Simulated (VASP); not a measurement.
# CaI (P1) in VASP: a series of runs

Runs on CaI. Level: PBE. Tasks: single point.

Program: VASP 6.6.1. These are calculated values, not measurements. Logs are shortened: lines on timing, memory, paths and dates and some standing lists are left out, and cuts for length are marked.

### 1 The cell of the first run

The typed cell holds 2 atoms: a = 4.147 Å, b = 4.147 Å, c = 4.576 Å, α = 90.00°, β = 90.00°, γ = 120.00°.

### 2 Single point, PBE

INCAR

```
ALGO = Normal
EDIFF = 1E-6
ENCUT = 500
GGA = PE
GGA_COMPAT = False
ISIF = 2
ISMEAR = 0
LASPH = True
LCHARG = False
LREAL = False
LWAVE = False
NBANDS = 16
NELM = 120
PREC = Accurate
SIGMA = 0.05
```

KPOINTS

```
k-points
0
Gamma
  5 5 4
```

POSCAR

```
CaI
1.0
    4.1468204634      0.0000000000      0.0000000000
   -2.0734102317      3.5912518662      0.0000000000
    0.0000000000      0.0000000000      4.5762290000
I Ca
1 1
Direct
    0.6598050000      0.3179160000      0.0011040000
   -0.0032010000      0.0061670000      0.5035850000
```

Potentials or basis: VASP PAW PBE potentials, release 64 (I, Ca_sv).

On the command line:

```
cat potpaw_PBE.64/I/POTCAR potpaw_PBE.64/Ca_sv/POTCAR > POTCAR
mpirun -np 1 vasp_std > vasp.out
```

OUTCAR:

```text
EDIFF = 1E-6
   ENCUT = 500
   GGA = PE
   ISIF = 2
   ISMEAR = 0
   LASPH = True
   LREAL = False
   NELM = 120
   PREC = Accurate

 ion  position               nearest neighbor table
   1  0.660  0.318  0.001-   2 3.26   2 3.27   2 3.30   2 3.31   2 3.36
   2  0.997  0.006  0.504-   1 3.26   1 3.27   1 3.30   1 3.31   1 3.36

  LATTYP: Found a hexagonal cell.
 ALAT       =     4.1468204634
 C/A-ratio  =     1.1035512727

  Lattice vectors:

 A1 = (   4.1468204634,   0.0000000000,   0.0000000000)
 A2 = (  -2.0734102317,   3.5912518662,   0.0000000000)
 A3 = (   0.0000000000,   0.0000000000,   4.5762290000)

Analysis of symmetry for initial positions (statically):
=====================================================================
 Subroutine PRICEL returns:
 Original cell was already a primitive cell.

 Routine SETGRP: Setting up the symmetry group for a
 hexagonal supercell.

 Subroutine GETGRP returns: Found  1 space group operations
 (whereof  1 operations were pure point group operations)
 out of a pool of 24 trial point group operations.

The static configuration has the point symmetry C_1 .

Analysis of symmetry for dynamics (positions and initial velocities):
=====================================================================
 Subroutine PRICEL returns:
 Original cell was already a primitive cell.

 Routine SETGRP: Setting up the symmetry group for a
 hexagonal supercell.

 Subroutine GETGRP returns: Found  1 space group operations
 (whereof  1 operations were pure point group operations)
 out of a pool of 24 trial point group operations.

The dynamic configuration has the point symmetry C_1 .

 Subroutine INISYM returns: Found  1 space group operations
 (whereof  1 operations are pure point group operations),
 and found     1 'primitive' translations

----------------------------------------------------------------------------------------

                                     Primitive cell

  volume of cell :      68.1505

  direct lattice vectors                    reciprocal lattice vectors
     4.146820463  0.000000000  0.000000000     0.241148612  0.139227216  0.000000000
    -2.073410232  3.591251866  0.000000000     0.000000000  0.278454432  0.000000000
     0.000000000  0.000000000  4.576229000     0.000000000  0.000000000  0.218520533

  length of vectors
[... 74 lines left out ...]
   ISTART =      0    job   : 0-new  1-cont  2-samecut
   ICHARG =      2    charge: 1-file 2-atom 10-const
   ISPIN  =      1    spin polarized calculation?
   LNONCOLLINEAR =      F non collinear calculations
   LSORBIT =      F    spin-orbit coupling
   LASPH  =      T    aspherical Exc in radial PAW
   ENCUT  =  500.0 eV  36.75 Ry    6.06 a.u.   7.56  7.56  8.34*2*pi/ulx,y,z
   NELM   =    120;   NELMIN=  2; NELMDL= -5     # of ELM steps
   EDIFF  = 0.1E-05   stopping-criterion for ELM
   LREAL  =      F    real-space projection
   EDIFFG = 0.1E-04   stopping-criterion for IOM
   NSW    =      0    number of steps for IOM
   IBRION =     -1    ionic relax: 0-MD 1-quasi-New 2-CG
   NFREE  =      0    steps in history (QN), initial steepest desc. (CG)
   ISIF   =      2    stress and relaxation
   ISYM   =      2    0-nonsym 1-usesym 2-fastsym
   POTIM  = 0.5000    time-step for ionic-motion
   TEBEG  =    0.0;   TEEND  =   0.0 temperature during run
   PSTRESS=    0.0 pullay stress
   NELECT =      17.0000    total number of electrons
   NUPDOWN=      -1.0000    fix difference up-down
   EMIN   =  10.00;   EMAX   =-10.00  energy-range for DOS
   EFERMI =   0.00;   METHOD = LEGACY
   ISMEAR =     0;   SIGMA  =   0.05  broadening in eV -4-tet -1-fermi 0-gaus
   EFERMI_NEDOS =   21; number of points for ismear=-14 and -15
   IALGO  =     38    algorithm
   IMIX   =      4    mixing-type and parameters
     AMIX     =   0.40;   BMIX     =  1.00
     AMIX_MAG =   1.60;   BMIX_MAG =  1.00
  volume/ion in A,a.u.               =      34.08       229.95
  Fermi-wavevector in a.u.,A,eV,Ry     =   1.030548  1.947453 14.449782  1.062029
  Thomas-Fermi vector in A             =   2.164652
   LORBIT       =      0    0 simple, 1 ext, 2 COOP (PROOUT), +10 PAW based schemes
   GGA     = PE    functional components
   LHFCALC =     F    Hartree Fock is set to
   AEXX    =    0.0000 exact exchange contribution
   IVDW    =     0    specifies the selected vdW correction
   LEPSILON=     F    determine dielectric tensor
   LRPA    =     F    only Hartree local field effects (RPA)
 non-spin polarized calculation
 Gauss-broadening in eV      SIGMA  =   0.05
  energy-cutoff  :      500.00
  volume of cell :       68.15
 maximum number of plane-waves:      1753
 NGX is ok and might be reduce to    30
   NGX = 15   NGY = 15   NGZ = 17

 number of electron      17.0000001 magnetization

 Free energy of the ion-electron system (eV)
  ---------------------------------------------------
  ext. energy  EPLUGINS =         0.00000000
  ---------------------------------------------------
  free energy    TOTEN  =        -5.38272732 eV

  energy without entropy =       -5.38091426  energy(sigma->0) =       -5.38182079

 E-fermi :   5.6483     XC(G=0):  -8.6961

 val. band max:        5.5974454826   @ k =   0.2000   0.2000   0.0000
 cond. band min:       5.6763817566   @ k =  -0.2000   0.2000   0.2500
 fundamental gap:      0.0789362739
 Fermi energy:         5.6483460769

 k-point     1 :       0.0000    0.0000    0.0000
  band No.  band energies     occupation
      1     -36.8211      2.00000
      2     -17.8912      2.00000
      3     -17.7900      2.00000
      4     -17.7893      2.00000
      5      -9.5484      2.00000
      6       0.7729      2.00000
[... 433 lines left out ...]
      3     -17.8493      2.00000
      4     -17.8030      2.00000
      5      -9.0685      2.00000
      6      -0.4388      2.00000
[... 8 lines left out ...]
     15       9.4596      0.00000
     16      10.8050      0.00000

 [... further k-points ...]
[... 5 lines left out ...]
  --------------------------------------------------------------------------------------
  -------------------------------------------------------------------------------------
  Total        0.0424441     -0.1066913     -0.4603506     -0.0328038      0.0078255     -0.0034424
  in kB        0.9978353     -2.5082489    -10.8225722     -0.7711980      0.1839736     -0.0809279
  external PRESSURE =      -4.1109953 kB  Pullay stress =       0.0000000 kB

 VOLUME and BASIS-vectors are now :
 -----------------------------------------------------------------------------
  energy-cutoff  :      500.00
  volume of cell :       68.15
      direct lattice vectors                 reciprocal lattice vectors
     4.146820463  0.000000000  0.000000000     0.241148612  0.139227216  0.000000000
    -2.073410232  3.591251866  0.000000000     0.000000000  0.278454432  0.000000000
     0.000000000  0.000000000  4.576229000     0.000000000  0.000000000  0.218520533

 POSITION                                       TOTAL-FORCE (eV/Angst)
 -----------------------------------------------------------------------------------
      2.07692      1.14172      0.00505        -0.050853      0.113162      0.021095
      4.12076      0.02215      2.30452         0.050853     -0.113162     -0.021095
 -----------------------------------------------------------------------------------
    total drift:                                0.000016     -0.000129     -0.000061

  FREE ENERGIE OF THE ION-ELECTRON SYSTEM (eV)
  ---------------------------------------------------
  free  energy   TOTEN  =        -5.3827273188 eV

  energy  without entropy=       -5.3809142571  energy(sigma->0) =       -5.38182079
```

It took 50 s on 1 thread of Intel Xeon 8481C, shared host; peak memory 0.21 GiB.

Results:

```yaml
Free_energy: -5.3827 eV
Pressure: -0.4 GPa
Largest_force: 0.126 eV/Å
Band_gap_on_the_k_mesh: zero (an odd number of electrons rules out a gap without spin polarisation)
```

Forces in eV/Å, atoms in the order of the input:
```
I   -0.051  0.113  0.021
Ca   0.051 -0.113 -0.021
```

Levels at points of the mesh, in eV from the Fermi level:
```
           k point  band 5  band 6  band 7  band 8  band 9  band 10  band 11  band 12
(0.00, 0.00, 0.00)  -15.20   -4.88   -3.72   -3.70   -1.51     0.57     2.12     2.27
(0.00, 0.00, 0.50)  -14.98   -6.64   -3.66   -3.54    1.28     1.44     1.50     2.03
```

Caveat: spin-orbit coupling is left out, which moves the levels of the heavy elements; an odd number of electrons without spin polarisation forces a metal; a magnetic or distorted state may lie lower.

### 3 Single point, PBE

INCAR

```
SYSTEM = CaI
ALGO = Normal ; EDIFF = 1E-6
ENCUT = 500 ; GGA = PE
GGA_COMPAT = .FALSE. ; ISIF = 2
ISMEAR = 0 ; LASPH = .TRUE.
LCHARG = .TRUE. ; LELF = .TRUE.
LREAL = .FALSE. ; LVHAR = .TRUE.
LWAVE = .FALSE. ; NBANDS = 16
NELM = 120 ; PREC = Accurate
SIGMA = 0.05
```

KPOINTS

```
k-points
0
G
  5 5 4
  0 0 0
```

POSCAR is that of step 2.

Potentials or basis: VASP PAW PBE potentials, release 64 (I, Ca_sv).

On the command line:

```
cat potpaw_PBE.64/I/POTCAR potpaw_PBE.64/Ca_sv/POTCAR > POTCAR
mpirun -np 1 vasp_std > vasp.out
```

Wall time 40 s (1 thread of Intel Xeon 8481C, shared host); peak memory 0.21 GiB.

It converged, with:

| Property | Result |
| --- | --- |
| Free energy | -5.3827 eV |
| Pressure | -0.4 GPa |
| Largest force | 0.126 eV/Å |
| Band gap on the k mesh | zero (an odd number of electrons rules out a gap without spin polarisation) |

Forces on the atoms (eV/Å):
```
I   -0.051  0.113  0.021
Ca   0.051 -0.113 -0.021
```

Stress tensor (GPa, compression positive):
```
 0.10 -0.08 -0.01
-0.08 -0.25  0.02
-0.01  0.02 -1.08
```

Levels at points of the mesh, in eV from the Fermi level:
```csv
k point,band 4,band 5,band 6,band 7,band 8,band 9,band 10,band 11,band 12,band 13
"(0.00, 0.00, 0.00)",-23.44,-15.20,-4.88,-3.72,-3.70,-1.51,0.57,2.12,2.27,2.34
"(0.00, 0.00, 0.50)",-23.44,-14.98,-6.64,-3.66,-3.54,1.28,1.44,1.50,2.03,2.20
```

Caveat: spin-orbit coupling is left out, which moves the levels of the heavy elements; an odd number of electrons without spin polarisation forces a metal; a magnetic or distorted state may lie lower.

The gap in the log of VASP goes by the Fermi energy; the results here count the filled bands.